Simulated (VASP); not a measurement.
# InSb3 (P4/mmm) in VASP: notebook

InSb3 is run at these levels: PBE+D3(BJ); tasks: single point.

All numbers are computed with VASP 6.6.1; they aren't measurements. Logs are shortened: lines on timing, memory, paths and dates and some standing lists are left out, and cuts for length are marked.

**1. The cell of the first run**

Symmetry: P4/mmm, No. 123, tetragonal system. The conventional cell has a = 4.733 Å, b = 4.733 Å, c = 4.355 Å, α = 90.00°, β = 90.00°, γ = 90.00°. Within 4.4 Å of In (site symmetry 4/mmm) lie 12 Sb at 3.22 to 3.35 Å and 2 In at 4.35 Å. Sb (site symmetry mmm) has 4 In at 3.22 Å and 10 Sb at 3.22 to 4.35 Å within 4.4 Å. Within 4.4 Å of Sb (site symmetry 4/mmm) lie 10 Sb at 3.22 to 4.35 Å and 4 In at 3.35 Å.

**2. Single point, PBE+D3(BJ) (strain +0.000 along x and y, -0.080 along z)**

INCAR reads:

```
SYSTEM = InSb3
  ALGO = Normal
  EDIFF = 1E-7
  ENCUT = 520
  GGA = PE
  ISIF = 2
  ISMEAR = 0
  IVDW = 12
  LASPH = .TRUE.
  LCHARG = .TRUE.
  LELF = .TRUE.
  LREAL = .FALSE.
  LVHAR = .TRUE.
  LWAVE = .FALSE.
  NBANDS = 22
  NELM = 60
  PREC = Accurate
  SIGMA = 0.15
```

KPOINTS reads:

```
k-points
0
G
  10 10 10
  0 0 0
```

POSCAR reads:

```
InSb3
1.0
    4.7333130259      0.0000000000      0.0000000000
    0.0000000000      4.7333130259      0.0000000000
    0.0000000000      0.0000000000      4.3546479838
In Sb
1 3
Direct
    0.0000000000      0.0000000000      0.0000000000
    0.5000000000      0.0000000000      0.5000000000
    0.0000000000      0.5000000000      0.5000000000
    0.5000000000      0.5000000000      0.0000000000
```

Potentials or basis: VASP PAW PBE potentials, release 64 (In_d, Sb).

Launch:

```console
cat potpaw_PBE.64/In_d/POTCAR potpaw_PBE.64/Sb/POTCAR > POTCAR
mpirun -np 1 vasp_std > vasp.out
```

OUTCAR:

```text
SYSTEM = InSb3
   EDIFF = 1E-7
   ENCUT = 520
   GGA = PE
   ISIF = 2
   ISMEAR = 0
   IVDW = 12
   LASPH = .TRUE.
   LREAL = .FALSE.
   NELM = 60
   PREC = Accurate
 IVDW          = 12

 ion  position               nearest neighbor table
   1  0.000  0.000  0.000-   2 3.22   3 3.22   2 3.22   3 3.22   3 3.22   3 3.22   2 3.22   2 3.22
                             4 3.35   4 3.35   4 3.35   4 3.35
   2  0.500  0.000  0.500-   1 3.22   4 3.22   1 3.22   4 3.22   4 3.22   4 3.22   1 3.22   1 3.22
                             3 3.35   3 3.35   3 3.35   3 3.35
   3  0.000  0.500  0.500-   1 3.22   4 3.22   1 3.22   4 3.22   1 3.22   1 3.22   4 3.22   4 3.22
                             2 3.35   2 3.35   2 3.35   2 3.35
   4  0.500  0.500  0.000-   2 3.22   3 3.22   2 3.22   3 3.22   2 3.22   2 3.22   3 3.22   3 3.22
                             1 3.35   1 3.35   1 3.35   1 3.35

  LATTYP: Found a simple tetragonal cell.
 ALAT       =     4.7333130259
 C/A-ratio  =     0.9200000000

  Lattice vectors:

 A1 = (   4.7333130259,   0.0000000000,   0.0000000000)
 A2 = (   0.0000000000,   4.7333130259,   0.0000000000)
 A3 = (   0.0000000000,   0.0000000000,   4.3546479838)

Analysis of symmetry for initial positions (statically):
=====================================================================
 Subroutine PRICEL returns:
 Original cell was already a primitive cell.

 Routine SETGRP: Setting up the symmetry group for a
 simple tetragonal supercell.

 Subroutine GETGRP returns: Found 16 space group operations
 (whereof 16 operations were pure point group operations)
 out of a pool of 16 trial point group operations.

The static configuration has the point symmetry D_4h.

Analysis of symmetry for dynamics (positions and initial velocities):
=====================================================================
 Subroutine PRICEL returns:
 Original cell was already a primitive cell.

 Routine SETGRP: Setting up the symmetry group for a
 simple tetragonal supercell.

 Subroutine GETGRP returns: Found 16 space group operations
 (whereof 16 operations were pure point group operations)
 out of a pool of 16 trial point group operations.

The dynamic configuration has the point symmetry D_4h.

 Subroutine INISYM returns: Found 16 space group operations
 (whereof 16 operations are pure point group operations),
 and found     1 'primitive' translations

[... 96 lines left out ...]
   ENCUT  =  520.0 eV  38.22 Ry    6.18 a.u.   8.80  8.80  8.10*2*pi/ulx,y,z
   NELM   =     60;   NELMIN=  2; NELMDL= -5     # of ELM steps
   EDIFF  = 0.1E-06   stopping-criterion for ELM
   LREAL  =      F    real-space projection
   EDIFFG = 0.1E-05   stopping-criterion for IOM
   NSW    =      0    number of steps for IOM
   IBRION =     -1    ionic relax: 0-MD 1-quasi-New 2-CG
   NFREE  =      0    steps in history (QN), initial steepest desc. (CG)
   ISIF   =      2    stress and relaxation
   ISYM   =      2    0-nonsym 1-usesym 2-fastsym
   POTIM  = 0.5000    time-step for ionic-motion
   TEBEG  =    0.0;   TEEND  =   0.0 temperature during run
   PSTRESS=    0.0 pullay stress
   NELECT =      28.0000    total number of electrons
   NUPDOWN=      -1.0000    fix difference up-down
   EMIN   =  10.00;   EMAX   =-10.00  energy-range for DOS
   EFERMI =   0.00;   METHOD = LEGACY
   ISMEAR =     0;   SIGMA  =   0.15  broadening in eV -4-tet -1-fermi 0-gaus
   EFERMI_NEDOS =   21; number of points for ismear=-14 and -15
   IALGO  =     38    algorithm
   IMIX   =      4    mixing-type and parameters
     AMIX     =   0.40;   BMIX     =  1.00
     AMIX_MAG =   1.60;   BMIX_MAG =  1.00
  volume/ion in A,a.u.               =      24.39       164.60
  Fermi-wavevector in a.u.,A,eV,Ry     =   1.079857  2.040634 15.865640  1.166092
  Thomas-Fermi vector in A             =   2.215833
   LORBIT       =      0    0 simple, 1 ext, 2 COOP (PROOUT), +10 PAW based schemes
   GGA     = PE    functional components
   LHFCALC =     F    Hartree Fock is set to
   AEXX    =    0.0000 exact exchange contribution
   IVDW    =    12    specifies the selected vdW correction
   LEPSILON=     F    determine dielectric tensor
   LRPA    =     F    only Hartree local field effects (RPA)
 non-spin polarized calculation
 Gauss-broadening in eV      SIGMA  =   0.15
  energy-cutoff  :      520.00
  volume of cell :       97.56
 maximum number of plane-waves:      2672
 NGX is ok and might be reduce to    36

 number of electron      28.0000001 magnetization

 Free energy of the ion-electron system (eV)
  ---------------------------------------------------
  ext. energy  EPLUGINS =         0.00000000
  ---------------------------------------------------
  free energy    TOTEN  =       -13.91181056 eV

  energy without entropy =      -13.88862312  energy(sigma->0) =      -13.90021684

 E-fermi :   9.5254     XC(G=0): -10.6465

 val. band max:        9.5186174100   @ k =   0.5000   0.3000   0.0000
 cond. band min:       9.5316505810   @ k =   0.2000   0.0000   0.4000
 fundamental gap:      0.0130331711
 Fermi energy:         9.5254283881

 k-point     1 :       0.0000    0.0000    0.0000
  band No.  band energies     occupation
      1      -5.1691      2.00000
      2      -5.1479      2.00000
      3      -5.1259      2.00000
      4      -5.1259      2.00000
      5      -5.1257      2.00000
      6      -3.6440      2.00000
[... 589 lines left out ...]
     21      15.4449      0.00000
     22      15.5753      0.00000

 [... further k-points ...]

------------------------ aborting loop because EDIFF is reached ----------------------------------------

 Edisp (eV)   -2.07955

 E8    (eV) :    -0.9751

  FORCE on cell =-STRESS in cart. coord.  units (eV):
  Direction    XX          YY          ZZ          XY          YZ          ZX
  --------------------------------------------------------------------------------------
  -------------------------------------------------------------------------------------
  Total       3.61766     3.61766     3.24514     0.00000     0.00000    -0.00000
  in kB      59.40941    59.40941    53.29183     0.00000     0.00000    -0.00000
  external pressure =       57.37 kB  Pullay stress =        0.00 kB

 VOLUME and BASIS-vectors are now :
 -----------------------------------------------------------------------------
  energy-cutoff  :      520.00
  volume of cell :       97.56
      direct lattice vectors                 reciprocal lattice vectors
     4.733313026  0.000000000  0.000000000     0.211268512  0.000000000  0.000000000
     0.000000000  4.733313026  0.000000000     0.000000000  0.211268512  0.000000000
     0.000000000  0.000000000  4.354647984     0.000000000  0.000000000  0.229639687

 POSITION                                       TOTAL-FORCE (eV/Angst)
 -----------------------------------------------------------------------------------
      0.00000      0.00000      0.00000         0.000000      0.000000      0.000000
      2.36666      0.00000      2.17732         0.000000      0.000000      0.000000
      0.00000      2.36666      2.17732         0.000000      0.000000      0.000000
      2.36666      2.36666      0.00000         0.000000      0.000000      0.000000
 -----------------------------------------------------------------------------------
    total drift:                                0.000000     -0.000000     -0.000000

  FREE ENERGIE OF THE ION-ELECTRON SYSTEM (eV)
  ---------------------------------------------------
  free  energy   TOTEN  =       -15.9913561120 eV

  energy  without entropy=      -15.9681686796  energy(sigma->0) =      -15.97976240
```

Run time: 2.9 min. Hardware: 1 thread of Intel Xeon 6975P-C (Granite Rapids), shared host; peak memory 0.38 GiB.

What came out:

```
Free energy                : -15.9914 eV
Pressure                   : 5.7 GPa
Band gap on the k mesh     : zero (bands 14 and 15 overlap by 4.84 eV)
Dispersion energy per atom : -0.520 eV
```

Caveat: the cell differs from its parent crystal (strain +0.000 along x and y, -0.080 along z); the cell stands under pressure; spin-orbit coupling is left out, which moves the levels of the heavy elements.

**3. Single point, PBE+D3(BJ) (strain -0.040 along x and y, +0.040 along z)**

INCAR reads:

```
ALGO = Normal ; EDIFF = 1E-6
ENCUT = 520 ; GGA = PE
ISIF = 2 ; ISMEAR = 0
IVDW = 12 ; LASPH = True
LCHARG = False ; LREAL = False
LWAVE = False ; NBANDS = 22
NELM = 80 ; PREC = Accurate
SIGMA = 0.15
```

KPOINTS reads:

```
k-points
0
Gamma
  10 10 10
```

POSCAR reads:

```
InSb3
1.0
    4.5439805049      0.0000000000      0.0000000000
    0.0000000000      4.5439805049      0.0000000000
    0.0000000000      0.0000000000      4.9226455469
In Sb
1 3
Direct
    0.0000000000      0.0000000000      0.0000000000
    0.5000000000      0.0000000000      0.5000000000
    0.0000000000      0.5000000000      0.5000000000
    0.5000000000      0.5000000000      0.0000000000
```

Potentials or basis: VASP PAW PBE potentials, release 64 (In_d, Sb).

Launch:

```console
cat potpaw_PBE.64/In_d/POTCAR potpaw_PBE.64/Sb/POTCAR > POTCAR
mpirun -np 1 vasp_std > vasp.out
```

OUTCAR:

```text
EDIFF = 1E-6
   ENCUT = 520
   GGA = PE
   ISIF = 2
   ISMEAR = 0
   IVDW = 12
   LASPH = True
   LREAL = False
   NELM = 80
   PREC = Accurate
 IVDW          = 12

 ion  position               nearest neighbor table
   1  0.000  0.000  0.000-   4 3.21   4 3.21   4 3.21   4 3.21   3 3.35   3 3.35   3 3.35   3 3.35
                             2 3.35   2 3.35   2 3.35   2 3.35
   2  0.500  0.000  0.500-   3 3.21   3 3.21   3 3.21   3 3.21   4 3.35   1 3.35   4 3.35   4 3.35
                             1 3.35   4 3.35   1 3.35   1 3.35
   3  0.000  0.500  0.500-   2 3.21   2 3.21   2 3.21   2 3.21   4 3.35   1 3.35   1 3.35   1 3.35
                             4 3.35   4 3.35   4 3.35   1 3.35
   4  0.500  0.500  0.000-   1 3.21   1 3.21   1 3.21   1 3.21   3 3.35   2 3.35   2 3.35   2 3.35
                             3 3.35   3 3.35   3 3.35   2 3.35

  LATTYP: Found a simple tetragonal cell.
 ALAT       =     4.5439805049
 C/A-ratio  =     1.0833333333

  Lattice vectors:

 A1 = (   4.5439805049,   0.0000000000,   0.0000000000)
 A2 = (   0.0000000000,   4.5439805049,   0.0000000000)
 A3 = (   0.0000000000,   0.0000000000,   4.9226455469)

Analysis of symmetry for initial positions (statically):
=====================================================================
 Subroutine PRICEL returns:
 Original cell was already a primitive cell.

 Routine SETGRP: Setting up the symmetry group for a
 simple tetragonal supercell.

 Subroutine GETGRP returns: Found 16 space group operations
 (whereof 16 operations were pure point group operations)
 out of a pool of 16 trial point group operations.

The static configuration has the point symmetry D_4h.

Analysis of symmetry for dynamics (positions and initial velocities):
=====================================================================
 Subroutine PRICEL returns:
 Original cell was already a primitive cell.

 Routine SETGRP: Setting up the symmetry group for a
 simple tetragonal supercell.
[... 128 lines left out ...]
     AMIX     =   0.40;   BMIX     =  1.00
     AMIX_MAG =   1.60;   BMIX_MAG =  1.00
  volume/ion in A,a.u.               =      25.41       171.48
  Fermi-wavevector in a.u.,A,eV,Ry     =   1.065214  2.012963 15.438281  1.134682
  Thomas-Fermi vector in A             =   2.200759
   LORBIT       =      0    0 simple, 1 ext, 2 COOP (PROOUT), +10 PAW based schemes
   GGA     = PE    functional components
   LHFCALC =     F    Hartree Fock is set to
   AEXX    =    0.0000 exact exchange contribution
   IVDW    =    12    specifies the selected vdW correction
   LEPSILON=     F    determine dielectric tensor
   LRPA    =     F    only Hartree local field effects (RPA)
 non-spin polarized calculation
 Gauss-broadening in eV      SIGMA  =   0.15
  energy-cutoff  :      520.00
  volume of cell :      101.64
 maximum number of plane-waves:      2756
 NGX is ok and might be reduce to    36

 number of electron      28.0000005 magnetization

 Free energy of the ion-electron system (eV)
  ---------------------------------------------------
  ext. energy  EPLUGINS =         0.00000000
  ---------------------------------------------------
  free energy    TOTEN  =       -14.09272001 eV

  energy without entropy =      -14.07093749  energy(sigma->0) =      -14.08182875

 E-fermi :   8.9476     XC(G=0): -10.4580

 val. band max:        8.9324164389   @ k =   0.5000   0.2000   0.2000
 cond. band min:       8.9499280220   @ k =   0.4000   0.4000   0.1000
 fundamental gap:      0.0175115832
 Fermi energy:         8.9475735856

 k-point     1 :       0.0000    0.0000    0.0000
  band No.  band energies     occupation
      1      -5.6670      2.00000
      2      -5.6428      2.00000
      3      -5.6286      2.00000
      4      -5.6282      2.00000
      5      -5.6282      2.00000
      6      -3.8713      2.00000
[... 589 lines left out ...]
     21      14.4829      0.00000
     22      14.5888      0.00000

 [... further k-points ...]

------------------------ aborting loop because EDIFF is reached ----------------------------------------

 Edisp (eV)   -1.99533

 E8    (eV) :    -0.9360

  FORCE on cell =-STRESS in cart. coord.  units (eV):
  Direction    XX          YY          ZZ          XY          YZ          ZX
  --------------------------------------------------------------------------------------
  -------------------------------------------------------------------------------------
  Total       1.72477     1.72477     1.63179     0.00000     0.00000     0.00000
  in kB      27.18754    27.18754    25.72189     0.00000     0.00000     0.00000
  external pressure =       26.70 kB  Pullay stress =        0.00 kB

 VOLUME and BASIS-vectors are now :
 -----------------------------------------------------------------------------
  energy-cutoff  :      520.00
  volume of cell :      101.64
      direct lattice vectors                 reciprocal lattice vectors
     4.543980505  0.000000000  0.000000000     0.220071367  0.000000000  0.000000000
     0.000000000  4.543980505  0.000000000     0.000000000  0.220071367  0.000000000
     0.000000000  0.000000000  4.922645547     0.000000000  0.000000000  0.203142800

 POSITION                                       TOTAL-FORCE (eV/Angst)
 -----------------------------------------------------------------------------------
      0.00000      0.00000      0.00000         0.000000      0.000000      0.000000
      2.27199      0.00000      2.46132         0.000000      0.000000      0.000000
      0.00000      2.27199      2.46132         0.000000      0.000000      0.000000
      2.27199      2.27199      0.00000         0.000000      0.000000      0.000000
 -----------------------------------------------------------------------------------
    total drift:                               -0.000000     -0.000000     -0.000000

  FREE ENERGIE OF THE ION-ELECTRON SYSTEM (eV)
  ---------------------------------------------------
  free  energy   TOTEN  =       -16.0880542867 eV

  energy  without entropy=      -16.0662717730  energy(sigma->0) =      -16.07716303
```

Run time: 3.4 min. Hardware: 1 thread of Intel Xeon 6975P-C (Granite Rapids), shared host; peak memory 0.41 GiB.

Results:

- Free energy: -16.0881 eV
- Pressure: 2.7 GPa
- Band gap on the k mesh: zero (bands 14 and 15 overlap by 4.61 eV)
- Dispersion energy per atom: -0.499 eV

Levels at points of the mesh, in eV from the Fermi level:
| k point | band 10 | band 11 | band 12 | band 13 | band 14 | band 15 | band 16 | band 17 | band 18 | band 19 |
| --- | --- | --- | --- | --- | --- | --- | --- | --- | --- | --- |
| (0.00, 0.00, 0.00) | -4.48 | -4.48 | -3.48 | 0.29 | 0.29 | 0.52 | 1.81 | 2.17 | 2.17 | 4.58 |
| (0.50, 0.00, 0.00) | -3.47 | -2.79 | -2.67 | -2.03 | -1.28 | -1.04 | 1.99 | 2.44 | 2.80 | 3.00 |
| (0.50, 0.50, 0.00) | -3.16 | -2.22 | -2.22 | -1.73 | -1.44 | -1.44 | -1.06 | 0.61 | 4.46 | 4.68 |
| (0.00, 0.00, 0.50) | -3.21 | -3.21 | -2.27 | -2.27 | -0.89 | -0.78 | 1.66 | 2.20 | 2.90 | 2.90 |
| (0.50, 0.00, 0.50) | -2.17 | -1.37 | -1.35 | -1.33 | -1.13 | -1.00 | 0.10 | 1.16 | 3.11 | 3.40 |
| (0.50, 0.50, 0.50) | -5.57 | -5.41 | -5.41 | -4.96 | 3.17 | 3.50 | 3.50 | 4.66 | 4.74 | 6.13 |

Caveat: the cell differs from its parent crystal (strain -0.040 along x and y, +0.040 along z); spin-orbit coupling is left out, which moves the levels of the heavy elements.

[end of part 1 of 2]

The gap in the log of VASP goes by the Fermi energy; the results here count the filled bands.